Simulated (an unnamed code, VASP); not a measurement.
## Two plane-wave programs on Te2Mo

```
CELL_PARAMETERS angstrom
3.32039 0.00000 0.00000
0.00000 6.20780 0.00000
0.00000 0.00000 34.21845
ATOMIC_POSITIONS crystal
Te 0.25000 0.49908 0.43876
Te 0.75000 0.99074 0.45521
Te 0.25000 0.85555 0.54479
Te 0.75000 0.34721 0.56124
Mo 0.75000 0.60621 0.49749
Mo 0.25000 0.24008 0.50251
```

Change from the starting cell: biaxial strain -0.020, atoms relaxed.

Alike in both runs: functional PBE; dispersion D3(BJ); k mesh 10 × 6 × 1; occupations gaussian, width 0.1 eV; no spin polarisation.

The unnamed code relaxed the structure, and its values are those at the end. VASP's run is a single point on that final structure, the one shown.

|  | VASP | unnamed code |
| --- | --- | --- |
| version | VASP 6.6.1 | unnamed code |
| potentials or method | VASP PAW PBE potentials, release 64 (Te, Mo_sv) | scalar-relativistic, plane waves, PAW |
| plane-wave cutoff (eV) | 520 | 420 |
| valence electrons in the cell | 52 | 92 |

```csv
,VASP,unnamed code,unnamed code less VASP
gap on the k mesh at the Fermi level (eV),none,none,-
rms of the force components (eV/Å),0.006,0.000,-0.0056
"work function, face that differs most (eV)",4.30,4.29,-0.008
```

A gap of «none» marks a metal or a gap that the smearing closes. VASP's potentials hold 52 valence electrons a cell and the unnamed code's 92, so a difference there can come from the potentials and not from the codes. The unnamed code's warnings: stress scf threshold loose.

Spin-orbit coupling is off throughout.

How long it took:

- unnamed code: 130 s of wall time on 4 threads of an Arm Neoverse V1, started by `dft run input.yaml --threads 4 --pin off --max-ram 10240MiB --backend cpu --events-out ev --progress --plain --runs-dir out`.

Each time is that of a single run on a host shared with other jobs, which can slow it. The unnamed code's time covers its whole relaxation, of 5 steps. The unnamed code was a development build.
